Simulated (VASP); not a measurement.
# LaCuTe2 in VASP: notebook, part 2 of 3

VASP 6.6.1.

### 4 Single point, r2SCAN

This run uses another cell than the first one, of 29.27 Å³/atom.

The input, POSCAR:

```
LaCuTe2
1.0
    2.2378723225      1.2920361878      6.7495388576
   -2.2378723225      1.2920361878      6.7495388576
    0.0000000000     -2.5840723756      6.7495388576
Cu La Te
1 1 2
Direct
    1.0000000000      0.0000000000      0.0000000000
    0.5000000000      0.5000000000      0.5000000000
    0.2608883541      0.2608883541      0.2608883541
    0.7391116459      0.7391116459      0.7391116459
```

The input, INCAR.step1:

```
PREC     = Accurate       # precision mode
ENCUT    = 520            # plane-wave cutoff, eV
ISMEAR   = 0              # smearing method
SIGMA    = 0.01           # smearing width, eV
LREAL    = False          # projectors in reciprocal space
LASPH    = True           # aspherical terms in the spheres
NELM     = 60             # most SCF steps
NBANDS   = 25             # bands
GGA      = PE             # functional
ALGO     = Normal         # electronic algorithm
EDIFF    = 1E-4           # SCF threshold, eV
LWAVE    = True           # write WAVECAR
LCHARG   = False          # write CHGCAR
```

The input, INCAR.step2:

```
PREC     = Accurate       # precision mode
ENCUT    = 520            # plane-wave cutoff, eV
EDIFF    = 1E-7           # SCF threshold, eV
ISMEAR   = 0              # smearing method
SIGMA    = 0.01           # smearing width, eV
LREAL    = False          # projectors in reciprocal space
LASPH    = True           # aspherical terms in the spheres
NELM     = 60             # most SCF steps
ALGO     = Normal         # electronic algorithm
ISIF     = 2              # what is computed and relaxed
LWAVE    = False          # write WAVECAR
LCHARG   = False          # write CHGCAR
METAGGA  = R2SCAN         # meta-GGA
LMIXTAU  = True         
NBANDS   = 25             # bands
ISTART   = 1
```

The input, KPOINTS:

```
regular mesh
0
Gamma
  6 6 6
```

On the command line:

```sh
cat potpaw_PBE.64/Cu/POTCAR potpaw_PBE.64/La/POTCAR potpaw_PBE.64/Te/POTCAR > POTCAR
cp INCAR.step1 INCAR
mpirun -np 1 vasp_std > vasp.out
cp INCAR.step2 INCAR
mpirun -np 1 vasp_std > vasp.out
```

It took 12 min on 1 thread of Intel Xeon 6975P-C (Granite Rapids), shared host; peak memory 0.49 GiB.

The run converged. Its results:

- Free energy: -95.2027 eV
- Pressure: 0.0 GPa
- Largest force: 0.008 eV/Å
- Band gap on the k mesh: 1.02 eV (least direct gap 1.46 eV)

Forces on the atoms (eV/Å):
```
Cu   0.000  0.000  0.000
La   0.000  0.000  0.000
Te   0.000  0.000 -0.008
Te   0.000  0.000  0.008
```

Levels at points of the mesh, in eV from the valence-band top:
```
           k point  band 15  band 16  band 17  band 18  band 19  band 20
(0.00, 0.00, 0.00)    -0.81    -0.81    -0.23     2.12     2.20     2.20
(0.50, 0.00, 0.00)    -1.36    -0.26    -0.04     1.66     2.40     2.43
(0.50, 0.50, 0.00)    -1.36    -0.66    -0.44     1.02     1.96     2.29
(0.50, 0.50, 0.50)    -1.29    -0.02    -0.02     1.88     2.14     2.14
```

Caveat: the PAW data sets were made with another functional, which shifts forces and pressure a little; spin-orbit coupling is left out, which moves the levels of the heavy elements. A k mesh can miss the band edges.

### 5 Single point, r2SCAN (uniaxial z strain +5.0%)

The input, POSCAR:

```
LaCuTe2
1.0
    2.2378723225      1.2920361878      7.0870158005
   -2.2378723225      1.2920361878      7.0870158005
    0.0000000000     -2.5840723756      7.0870158005
Cu La Te
1 1 2
Direct
    1.0000000000      0.0000000000      0.0000000000
    0.5000000000      0.5000000000      0.5000000000
    0.2598370954      0.2598370954      0.2598370954
    0.7401629046      0.7401629046      0.7401629046
```

The input, INCAR.step1:

```
SYSTEM = LaCuTe2
  ALGO = Normal
  EDIFF = 1E-4
  ENCUT = 520
  GGA = PE
  ISMEAR = 0
  LASPH = .True.
  LCHARG = .False.
  LREAL = .False.
  LWAVE = .True.
  NBANDS = 25
  NELM = 60
  PREC = Accurate
  SIGMA = 0.01
```

The input, INCAR.step2:

```
SYSTEM = LaCuTe2
  ALGO = Normal
  EDIFF = 1E-7
  ENCUT = 520
  ISIF = 2
  ISMEAR = 0
  ISTART = 1
  LASPH = .True.
  LCHARG = .False.
  LMIXTAU = .True.
  LREAL = .False.
  LWAVE = .False.
  METAGGA = R2SCAN
  NBANDS = 25
  NELM = 60
  PREC = Accurate
  SIGMA = 0.01
```

The input, KPOINTS:

```
k-points
0
Gamma
  6 6 6
  0 0 0
```

Potentials or basis: VASP PAW PBE potentials, release 64 (Cu, La, Te).

On the command line:

```sh
cat potpaw_PBE.64/Cu/POTCAR potpaw_PBE.64/La/POTCAR potpaw_PBE.64/Te/POTCAR > POTCAR
cp INCAR.step1 INCAR
mpirun -np 1 vasp_std > vasp.out
cp INCAR.step2 INCAR
mpirun -np 1 vasp_std > vasp.out
```

OUTCAR:

```text
SYSTEM = LaCuTe2
   EDIFF = 1E-7
   ENCUT = 520
   ISIF = 2
   ISMEAR = 0
   ISTART = 1
   LASPH = .True.
   LREAL = .False.
   METAGGA = R2SCAN
   NELM = 60
   PREC = Accurate

 ion  position               nearest neighbor table
   1  0.000  0.000  0.000-   4 3.02   3 3.02   4 3.02   4 3.02   3 3.02   3 3.02
   2  0.500  0.500  0.500-   3 3.26   4 3.26   3 3.26   3 3.26   4 3.26   4 3.26
   3  0.260  0.260  0.260-   1 3.02   1 3.02   1 3.02   2 3.26   2 3.26   2 3.26
   4  0.740  0.740  0.740-   1 3.02   1 3.02   1 3.02   2 3.26   2 3.26   2 3.26

  LATTYP: Found a trigonal (rhomboedric) cell.
 ALAT       =     7.5434224990
 COS(alpha) =     0.8239793014

  Lattice vectors:

 A1 = (   2.2378723225,   1.2920361878,   7.0870158005)
 A2 = (  -2.2378723225,   1.2920361878,   7.0870158005)
 A3 = (   0.0000000000,  -2.5840723756,   7.0870158005)

Analysis of symmetry for initial positions (statically):
=====================================================================
 Subroutine PRICEL returns:
 Original cell was already a primitive cell.

 Routine SETGRP: Setting up the symmetry group for a
 trigonal (rhombohedral) supercell.

 Subroutine GETGRP returns: Found 12 space group operations
 (whereof 12 operations were pure point group operations)
[... 171 lines left out ...]
 cond. band min:       6.6412311379   @ k =   0.5000   0.5000   0.0000
 fundamental gap:      0.9253546758
 Fermi energy:         5.8275124312

 k-point     1 :       0.0000    0.0000    0.0000
  band No.  band energies     occupation
      1     -28.3164      2.00000
      2     -11.7213      2.00000
      3     -11.4838      2.00000
      4     -11.4838      2.00000
      5      -5.7755      2.00000
      6      -4.5787      2.00000
[... 661 lines left out ...]
     24       8.1618      0.00000
     25       8.2040      0.00000

 [... further k-points ...]

------------------------ aborting loop because EDIFF is reached ----------------------------------------

  FORCE on cell =-STRESS in cart. coord.  units (eV):
  Direction    XX          YY          ZZ          XY          YZ          ZX
  --------------------------------------------------------------------------------------
  -------------------------------------------------------------------------------------
  Total       -1.1883968     -1.1883968     -2.6322334      0.0000000     -0.0000000      0.0000000
  in kB      -15.4862908    -15.4862908    -34.3012807      0.0000000     -0.0000000      0.0000000
  external PRESSURE =     -21.7579541 kB  Pullay stress =       0.0000000 kB

 VOLUME and BASIS-vectors are now :
 -----------------------------------------------------------------------------
  energy-cutoff  :      520.00
  volume of cell :      122.95
      direct lattice vectors                 reciprocal lattice vectors
     2.237872322  1.292036188  7.087015800     0.223426509  0.128995355  0.047034371
    -2.237872322  1.292036188  7.087015800    -0.223426509  0.128995355  0.047034371
     0.000000000 -2.584072376  7.087015800     0.000000000 -0.257990710  0.047034371

 POSITION                                       TOTAL-FORCE (eV/Angst)
 -----------------------------------------------------------------------------------
      0.00000      0.00000      0.00000        -0.000000      0.000000      0.000000
      0.00000      0.00000     10.63052         0.000000     -0.000000      0.000000
      0.00000      0.00000      5.52441        -0.000000      0.000000     -0.009481
      0.00000      0.00000     15.73664        -0.000000     -0.000000      0.009481
 -----------------------------------------------------------------------------------
    total drift:                               -0.000000     -0.000000     -0.000000

  FREE ENERGIE OF THE ION-ELECTRON SYSTEM (eV)
  ---------------------------------------------------
  free  energy   TOTEN  =       -95.1396416637 eV

  energy  without entropy=      -95.1396416637  energy(sigma->0) =      -95.13964166
```

OSZICAR.step1:

```text
N       E                     dE             d eps       ncg     rms          rms(c)
DAV:   1     0.274908253414E+03    0.27491E+03   -0.12927E+04  1600   0.162E+03
DAV:   2     0.261557154713E+02   -0.24875E+03   -0.23116E+03  1841   0.284E+02
DAV:   3    -0.155120511821E+02   -0.41668E+02   -0.38786E+02  2341   0.129E+02
DAV:   4    -0.187947776588E+02   -0.32827E+01   -0.31760E+01  2702   0.365E+01
DAV:   5    -0.190330356414E+02   -0.23826E+00   -0.22936E+00  2844   0.844E+00    0.127E+01
DAV:   6    -0.230071421396E+02   -0.39741E+01   -0.87247E+01  2668   0.161E+02    0.127E+01
DAV:   7    -0.187635233016E+02    0.42436E+01   -0.16951E+01  2169   0.544E+01    0.597E+00
DAV:   8    -0.180594518105E+02    0.70407E+00   -0.30329E+00  2771   0.284E+01    0.368E+00
DAV:   9    -0.181699981192E+02   -0.11055E+00   -0.41570E+00  2785   0.434E+01    0.385E+00
DAV:  10    -0.179777663901E+02    0.19223E+00   -0.23485E+00  2881   0.260E+01    0.135E+00
DAV:  11    -0.179826016071E+02   -0.48352E-02   -0.18246E-01  2849   0.623E+00    0.829E-01
DAV:  12    -0.179824633343E+02    0.13827E-03   -0.26339E-02  2808   0.312E+00    0.726E-01
DAV:  13    -0.179851176388E+02   -0.26543E-02   -0.26865E-02  2820   0.343E+00    0.434E-01
DAV:  14    -0.179837018163E+02    0.14158E-02   -0.62957E-03  2694   0.174E+00    0.363E-01
DAV:  15    -0.179826369882E+02    0.10648E-02   -0.43016E-03  2780   0.850E-01    0.521E-02
DAV:  16    -0.179826370586E+02   -0.70399E-07   -0.32647E-04  2141   0.115E-01
   1 F= -.17982637E+02 E0= -.17982637E+02  d E =-.997918E-14
```

It took 16 min on 1 thread of Intel Xeon 6975P-C (Granite Rapids), shared host; peak memory 0.54 GiB.

Results:

* Free energy: -95.1396 eV
* Pressure: -2.2 GPa
* Largest force: 0.009 eV/Å
* Band gap on the k mesh: 0.93 eV (least direct gap 1.40 eV)

Forces in eV/Å, atoms in the order of the input:
```
Cu   0.000  0.000  0.000
La   0.000  0.000  0.000
Te   0.000  0.000 -0.009
Te   0.000  0.000  0.009
```

Caveat: the cell differs from its parent crystal (uniaxial z strain +5.0%); the PAW data sets were made with another functional, which shifts forces and pressure a little; spin-orbit coupling is left out, which moves the levels of the heavy elements. A k mesh can miss the band edges.

[end of part 2 of 3]
